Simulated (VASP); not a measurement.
# Sn3S5 (F-43m) in VASP: single point with PBE

Aim: the single point of Sn3S5 with PBE.

Program: VASP 6.6.1. These are calculated values, not measurements. Logs are shortened: lines on timing, memory, paths and dates and some standing lists are left out, and cuts for length are marked.

**1. The cell of the first run**

The structure is cubic, space group F-43m (No. 216). The conventional cell has a = 11.102 Å, b = 11.102 Å, c = 11.102 Å, α = 90.00°, β = 90.00°, γ = 90.00°. Within 3.2 Å of Sn (site symmetry -43m) lie 4 S at 2.41 Å. Sn (site symmetry -43m) has 4 S at 2.40 Å within 3.2 Å. S (site symmetry 3m) has 2 Sn at 2.40 to 2.41 Å within 3.2 Å.

The cell was generated, and may not be a known phase.

**2. Single point, PBE**

Contents of INCAR:

```
  PREC = Accurate
  ENCUT = 500
  EDIFF = 1E-6
  ISMEAR = 0
  SIGMA = 0.2
  LREAL = False
  LASPH = True
  NELM = 120
  ALGO = Normal
  ISIF = 2
  LWAVE = False
  LCHARG = True
  GGA = PE
  LELF = True
  LVHAR = True
  NBANDS = 46
  GGA_COMPAT = False
```

Contents of KPOINTS:

```
regular mesh
0
Gamma
  3 3 3
```

Contents of POSCAR:

```
Sn3S5
1.0
    0.0000000000      5.5510281095      5.5510281095
    5.5510281095      0.0000000000      5.5510281095
    5.5510281095      5.5510281095      0.0000000000
Sn S
3 5
Direct
    0.7500000000      0.7500000000      0.7500000000
    0.2500000000      0.2500000000      0.2500000000
    0.5000000000      0.5000000000      0.5000000000
    0.6248203277      0.6248203277      0.6248203277
    0.6248203277      0.6248203277      0.1255390169
    0.6248203277      0.1255390169      0.6248203277
    0.1255390169      0.6248203277      0.6248203277
    0.0000000000      0.0000000000      0.0000000000
```

Potentials or basis: VASP PAW PBE potentials, release 64 (Sn_d, S).

Command:

```bash
$ cat potpaw_PBE.64/Sn_d/POTCAR potpaw_PBE.64/S/POTCAR > POTCAR
$ mpirun -np 1 vasp_std > vasp.out
```

OUTCAR:

```text
PREC = Accurate
   ENCUT = 500
   EDIFF = 1E-6
   ISMEAR = 0
   LREAL = False
   LASPH = True
   NELM = 120
   ISIF = 2
   GGA = PE

 ion  position               nearest neighbor table
   1  0.750  0.750  0.750-   5 2.41   6 2.41   7 2.41   4 2.41
   2  0.250  0.250  0.250-
   3  0.500  0.500  0.500-   5 2.40   6 2.40   7 2.40   4 2.40
   4  0.625  0.625  0.625-   3 2.40   1 2.41
   5  0.625  0.625  0.126-   3 2.40   1 2.41
   6  0.625  0.126  0.625-   3 2.40   1 2.41
   7  0.126  0.625  0.625-   3 2.40   1 2.41
   8  0.000  0.000  0.000-

  LATTYP: Found a face centered cubic cell.
 ALAT       =    11.1020562190

  Lattice vectors:

 A1 = (   0.0000000000,   5.5510281095,   5.5510281095)
 A2 = (   5.5510281095,   0.0000000000,   5.5510281095)
 A3 = (   5.5510281095,   5.5510281095,   0.0000000000)

Analysis of symmetry for initial positions (statically):
=====================================================================
 Subroutine PRICEL returns:
 Original cell was already a primitive cell.

 Routine SETGRP: Setting up the symmetry group for a
 face centered cubic supercell.

 Subroutine GETGRP returns: Found 24 space group operations
 (whereof 24 operations were pure point group operations)
 out of a pool of 48 trial point group operations.

The static configuration has the point symmetry T_d .

Analysis of symmetry for dynamics (positions and initial velocities):
=====================================================================
 Subroutine PRICEL returns:
 Original cell was already a primitive cell.

 Routine SETGRP: Setting up the symmetry group for a
 face centered cubic supercell.

 Subroutine GETGRP returns: Found 24 space group operations
 (whereof 24 operations were pure point group operations)
 out of a pool of 48 trial point group operations.

The dynamic configuration has the point symmetry T_d .

 Subroutine INISYM returns: Found 24 space group operations
 (whereof 24 operations are pure point group operations),
 and found     1 'primitive' translations

----------------------------------------------------------------------------------------

                                     Primitive cell

  volume of cell :     342.0978

  direct lattice vectors                    reciprocal lattice vectors
     0.000000000  5.551028109  5.551028109    -0.090073404  0.090073404  0.090073404
     5.551028109  0.000000000  5.551028109     0.090073404 -0.090073404  0.090073404
     5.551028109  5.551028109  0.000000000     0.090073404  0.090073404 -0.090073404

  length of vectors
     7.850339238  7.850339238  7.850339238     0.156011713  0.156011713  0.156011713

  position of ions in fractional coordinates (direct lattice)
     0.750000000  0.750000000  0.750000000
     0.250000000  0.250000000  0.250000000
     0.500000000  0.500000000  0.500000000
     0.624820328  0.624820328  0.624820328
     0.624820328  0.624820328  0.125539017
     0.624820328  0.125539017  0.624820328
     0.125539017  0.624820328  0.624820328
     0.000000000  0.000000000  0.000000000

  ion indices of the primitive-cell ions
   primitive index   ion index
                 1           1
                 2           2
                 3           3
                 4           4
                 5           5
                 6           6
                 7           7
                 8           8

----------------------------------------------------------------------------------------

 KPOINTS: regular mesh

Automatic generation of k-mesh.
 Grid dimensions read from file:
 generate k-points for:    3    3    3

 Generating k-lattice:

  Cartesian coordinates                     Fractional coordinates (reciprocal lattice)
    -0.030024468  0.030024468  0.030024468     0.333333333  0.000000000  0.000000000
     0.030024468 -0.030024468  0.030024468     0.000000000  0.333333333  0.000000000
     0.030024468  0.030024468 -0.030024468     0.000000000  0.000000000  0.333333333

  Length of vectors
     0.052003904  0.052003904  0.052003904

  Shift w.r.t. Gamma in fractional coordinates (k-lattice)
     0.000000000  0.000000000  0.000000000

 Subroutine IBZKPT returns following result:
 ===========================================

 Found      4 irreducible k-points:

 Following reciprocal coordinates:
            Coordinates               Weight
  0.000000  0.000000  0.000000      1.000000
  0.333333  0.000000  0.000000      8.000000
  0.333333  0.333333  0.000000      6.000000
 -0.333333  0.333333  0.000000     12.000000
   k-points           NKPTS =      4   k-points in BZ     NKDIM =      4   number of bands    NBANDS=     46
   number of dos      NEDOS =    301   number of ions     NIONS =      8
   total plane-waves  NPLWV = 216000
   dimension x,y,z NGX =    60 NGY =   60 NGZ =   60
   dimension x,y,z NGXF=   120 NGYF=  120 NGZF=  120
   ions per type =               3   5
   NGX,Y,Z   is equivalent  to a cutoff of  12.71, 12.71, 12.71 a.u.
   NGXF,Y,Z  is equivalent  to a cutoff of  25.41, 25.41, 25.41 a.u.
 SYSTEM =  unknown system
   PREC   = accura    normal or accurate (medium, high low for compatibility)
   ISTART =      0    job   : 0-new  1-cont  2-samecut
   ICHARG =      2    charge: 1-file 2-atom 10-const
   ISPIN  =      1    spin polarized calculation?
   LNONCOLLINEAR =      F non collinear calculations
   LSORBIT =      F    spin-orbit coupling
   LASPH  =      T    aspherical Exc in radial PAW
   ENCUT  =  500.0 eV  36.75 Ry    6.06 a.u.  14.31 14.31 14.31*2*pi/ulx,y,z
   NELM   =    120;   NELMIN=  2; NELMDL= -5     # of ELM steps
   EDIFF  = 0.1E-05   stopping-criterion for ELM
   LREAL  =      F    real-space projection
   EDIFFG = 0.1E-04   stopping-criterion for IOM
   NSW    =      0    number of steps for IOM
   IBRION =     -1    ionic relax: 0-MD 1-quasi-New 2-CG
   NFREE  =      0    steps in history (QN), initial steepest desc. (CG)
   ISIF   =      2    stress and relaxation
   ISYM   =      2    0-nonsym 1-usesym 2-fastsym
   POTIM  = 0.5000    time-step for ionic-motion
   TEBEG  =    0.0;   TEEND  =   0.0 temperature during run
   PSTRESS=    0.0 pullay stress
   NELECT =      72.0000    total number of electrons
   NUPDOWN=      -1.0000    fix difference up-down
   EMIN   =  10.00;   EMAX   =-10.00  energy-range for DOS
   EFERMI =   0.00;   METHOD = LEGACY
   ISMEAR =     0;   SIGMA  =   0.20  broadening in eV -4-tet -1-fermi 0-gaus
   EFERMI_NEDOS =   21; number of points for ismear=-14 and -15
   IALGO  =     38    algorithm
   IMIX   =      4    mixing-type and parameters
     AMIX     =   0.40;   BMIX     =  1.00
     AMIX_MAG =   1.60;   BMIX_MAG =  1.00
  volume/ion in A,a.u.               =      42.76       288.57
  Fermi-wavevector in a.u.,A,eV,Ry     =   0.973798  1.840212 12.902169  0.948283
  Thomas-Fermi vector in A             =   2.104206
   LORBIT       =      0    0 simple, 1 ext, 2 COOP (PROOUT), +10 PAW based schemes
   GGA     = PE    functional components
   LHFCALC =     F    Hartree Fock is set to
   AEXX    =    0.0000 exact exchange contribution
   IVDW    =     0    specifies the selected vdW correction
   LEPSILON=     F    determine dielectric tensor
   LRPA    =     F    only Hartree local field effects (RPA)
 non-spin polarized calculation
 Gauss-broadening in eV      SIGMA  =   0.20
  energy-cutoff  :      500.00
  volume of cell :      342.10
 maximum number of plane-waves:      8712
 NGX is ok and might be reduce to    60

 number of electron      72.0000010 magnetization

 Free energy of the ion-electron system (eV)
  ---------------------------------------------------
  ext. energy  EPLUGINS =         0.00000000
  ---------------------------------------------------
  free energy    TOTEN  =       -26.16978805 eV

  energy without entropy =      -25.94670130  energy(sigma->0) =      -26.05824468

 E-fermi :   0.3835     XC(G=0):  -6.8899

 val. band max:        0.2997998226   @ k =  -0.3333   0.3333   0.0000
 cond. band min:       0.4156731705   @ k =   0.3333   0.3333   0.0000
 fundamental gap:      0.1158733479
 Fermi energy:         0.3834872077

 k-point     1 :       0.0000    0.0000    0.0000
  band No.  band energies     occupation
      1     -23.0252      2.00000
      2     -23.0252      2.00000
      3     -23.0252      2.00000
      4     -23.0249      2.00000
      5     -23.0249      2.00000
      6     -21.2569      2.00000
[... 38 lines left out ...]
     45       6.1536      0.00000
     46       7.2787      0.00000

 k-point     2 :       0.3333    0.0000    0.0000
  band No.  band energies     occupation
      1     -23.0252      2.00000
      2     -23.0252      2.00000
      3     -23.0252      2.00000
      4     -23.0249      2.00000
      5     -23.0249      2.00000
      6     -21.2571      2.00000
[... 38 lines left out ...]
     45       5.8134      0.00000
     46       6.7701      0.00000

 k-point     3 :       0.3333    0.3333    0.0000
  band No.  band energies     occupation
      1     -23.0252      2.00000
      2     -23.0252      2.00000
      3     -23.0252      2.00000
      4     -23.0249      2.00000
      5     -23.0249      2.00000
      6     -21.2573      2.00000
[... 38 lines left out ...]
     45       6.0005      0.00000
     46       6.3600      0.00000

 k-point     4 :      -0.3333    0.3333    0.0000
  band No.  band energies     occupation
      1     -23.0252      2.00000
      2     -23.0252      2.00000
      3     -23.0252      2.00000
      4     -23.0249      2.00000
      5     -23.0249      2.00000
      6     -21.2575      2.00000
[... 38 lines left out ...]
     45       6.1874      0.00000
     46       6.2572      0.00000

------------------------ aborting loop because EDIFF is reached ----------------------------------------

  FORCE on cell =-STRESS in cart. coord.  units (eV):
  Direction    XX          YY          ZZ          XY          YZ          ZX
  --------------------------------------------------------------------------------------
  -------------------------------------------------------------------------------------
  Total       -0.3367647     -0.3367647     -0.3367647     -0.0000000      0.0000000     -0.0000000
  in kB       -1.5772004     -1.5772004     -1.5772004     -0.0000000      0.0000000     -0.0000000
  external PRESSURE =      -1.5772004 kB  Pullay stress =       0.0000000 kB

 VOLUME and BASIS-vectors are now :
 -----------------------------------------------------------------------------
  energy-cutoff  :      500.00
  volume of cell :      342.10
      direct lattice vectors                 reciprocal lattice vectors
     0.000000000  5.551028109  5.551028109    -0.090073404  0.090073404  0.090073404
     5.551028109  0.000000000  5.551028109     0.090073404 -0.090073404  0.090073404
     5.551028109  5.551028109  0.000000000     0.090073404  0.090073404 -0.090073404

 POSITION                                       TOTAL-FORCE (eV/Angst)
 -----------------------------------------------------------------------------------
      8.32654      8.32654      8.32654        -0.000000     -0.000000     -0.000000
      2.77551      2.77551      2.77551         0.000000     -0.000000     -0.000000
      5.55103      5.55103      5.55103        -0.000000     -0.000000     -0.000000
      6.93679      6.93679      6.93679        -0.023556     -0.023556     -0.023556
      4.16527      4.16527      6.93679         0.023556      0.023556     -0.023556
      4.16527      6.93679      4.16527         0.023556     -0.023556      0.023556
      6.93679      4.16527      4.16527        -0.023556      0.023556      0.023556
      0.00000      0.00000      0.00000        -0.000000     -0.000000     -0.000000
 -----------------------------------------------------------------------------------
    total drift:                               -0.000000     -0.000000     -0.000000

  FREE ENERGIE OF THE ION-ELECTRON SYSTEM (eV)
  ---------------------------------------------------
  free  energy   TOTEN  =       -26.1697880503 eV

  energy  without entropy=      -25.9467013012  energy(sigma->0) =      -26.05824468
```

Wall time 87 s (1 thread of Intel Xeon 8481C, shared host); peak memory 0.49 GiB.

Results:

* Free energy: -26.1698 eV
* Pressure: -0.2 GPa
* Largest force: 0.041 eV/Å
* Band gap on the k mesh: zero (bands 36 and 37 overlap by 0.18 eV)

Forces in eV/Å, atoms in the order of the input:
```
Sn   0.000  0.000  0.000
Sn   0.000  0.000  0.000
Sn   0.000  0.000  0.000
S   -0.024 -0.024 -0.024
S    0.024  0.024 -0.024
S    0.024 -0.024  0.024
S   -0.024  0.024  0.024
S    0.000  0.000  0.000
```

Caveat: semilocal functionals underestimate gaps, and a narrow one can read as zero; spin-orbit coupling is left out, which moves the levels of the heavy elements.

The gap in the log of VASP goes by the Fermi energy; the results here count the filled bands.